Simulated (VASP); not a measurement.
A run of VASP 6.6.1 is set up as follows.

The input INCAR:

```
  PREC = Accurate
  ENCUT = 520
  EDIFF = 1E-7
  ISMEAR = -1
  SIGMA = 0.05
  LREAL = F
  LASPH = T
  NELM = 80
  ALGO = Normal
  ISIF = 2
  LWAVE = F
  LCHARG = F
  GGA = PE
  NBANDS = 10
```

KPOINTS

```
regular mesh
0
Gamma
  18 18 18
```

Contents of POSCAR:

```
Co
1.0
    0.0000000000      1.7566572351      1.7566572351
    1.7566572351      0.0000000000      1.7566572351
    1.7566572351      1.7566572351      0.0000000000
Co
1
Direct
    0.0000000000      0.0000000000      0.0000000000
```

Potentials or basis: VASP PAW PBE potentials, release 64 (Co).

Command:

```sh
$ cat potpaw_PBE.64/Co/POTCAR > POTCAR
$ mpirun -np 1 vasp_std > vasp.out
```

Problem. Estimate the pressure.

Solution. -11.9 GPa.

Caveat: the run has no spin polarisation. Spin polarisation is off, so any magnetic state and its effect on volume and gap are missing.

Run time: the PBE single point behind this took 10 s of wall time on one MPI rank of Intel Xeon 6975P-C (Granite Rapids). The host was shared with other jobs, which can slow a run.
